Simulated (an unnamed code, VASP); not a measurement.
**Ge3Cl: VASP beside the unnamed code**

File INCAR:

```
PREC = Accurate
ENCUT = 520
EDIFF = 1E-6
ISMEAR = 0
SIGMA = 0.1
LREAL = F
LASPH = T
NELM = 80
ALGO = Fast
ISIF = 2
LWAVE = F
LCHARG = F
GGA = PE
NBANDS = 59
```

File KPOINTS:

```
regular mesh
0
Gamma
  3 3 4
```

The input POSCAR:

```
Ge3Cl
1.0
    6.8649786500      0.0000000000      0.0000000000
   -3.4324893200      5.9452459100      0.0000000000
    0.0000000000      0.0000000000      5.6570375600
Ge Cl
6 2
Direct
    0.3330986800      0.1665493400      0.7500000000
    0.8334506600      0.1665493400      0.7500000000
    0.8334506600      0.6669013200      0.7500000000
    0.6669013200      0.8334506600      0.2500000000
    0.1665493400      0.8334506600      0.2500000000
    0.1665493400      0.3330986800      0.2500000000
    0.6666666700      0.3333333300      0.2500000000
    0.3333333300      0.6666666700      0.7500000000
```

Input for the unnamed code:

```yaml
crystal:
  lattice:
    - [6.86497865, 0.0, 0.0]
    - [-3.43248932, 5.94524591, 0.0]
    - [0.0, 0.0, 5.65703756]
  atoms:
    - { symbol: Ge, position: [0.33309868, 0.16654934, 0.75] }
    - { symbol: Ge, position: [0.83345066, 0.16654934, 0.75] }
    - { symbol: Ge, position: [0.83345066, 0.66690132, 0.75] }
    - { symbol: Ge, position: [0.66690132, 0.83345066, 0.25] }
    - { symbol: Ge, position: [0.16654934, 0.83345066, 0.25] }
    - { symbol: Ge, position: [0.16654934, 0.33309868, 0.25] }
    - { symbol: Cl, position: [0.66666667, 0.33333333, 0.25] }
    - { symbol: Cl, position: [0.33333333, 0.66666667, 0.75] }
basis:
  ecutwfc: 420
kpoints:
  mp_grid: { grid: [3, 3, 4] }
hamiltonian:
  xc: pbe
scf:
  occupations: { method: gaussian, width: 0.1 }
  lower_state_search: "off"
output:
  forces: true
  stress: true
  eigenvalues: true
```

Change from the starting cell: species swapped into the Ca3Eu type (P6_3/mmc, No. 194).

Alike in both runs: task single point; functional PBE; k mesh 3 × 3 × 4; occupations gaussian, width 0.1 eV; no spin polarisation.

```csv
,VASP,unnamed code
version,VASP 6.6.1,unnamed code
potentials or method,"VASP PAW PBE potentials, release 64 (Ge_d, Cl)","scalar-relativistic, plane waves, PAW"
plane-wave cutoff (eV),520,420
valence electrons in the cell,98,98
```

|  | VASP | unnamed code | unnamed code less VASP |
| --- | --- | --- | --- |
| gap on the k mesh at the Fermi level (eV) | none | none | - |
| pressure (GPa) | -7.8 | -7.8 | +0.02 |
| traceless stress, the component that is largest in VASP (GPa) | -0.16 | -0.18 | -0.013 |
| rms of the force components (eV/Å) | 0.217 | 0.218 | +0.0006 |

Atom by atom the forces differ by 0.001 eV/Å (rms over components). A gap of «none» marks a metal or a gap that the smearing closes. With one functional, cell and mesh, what is left measures potentials, basis and numerics.

Time and hardware:

|  | VASP | unnamed code |
| --- | --- | --- |
| wall time | not given | 6.8 s |
| run on | 1 core | 1 thread |
| processor | virtual AMD Turin | Arm Neoverse V2 |
| launch command | `mpirun -np 1 vasp_std > vasp.out` | `dft run input.yaml --threads 1 --pin off --max-ram 2048MiB --backend cpu --events-out ev --progress --plain --runs-dir out` |

Each run was timed once on a host shared with other jobs, which can slow it. A time includes anything else that the run computed. The unnamed code was a development build.
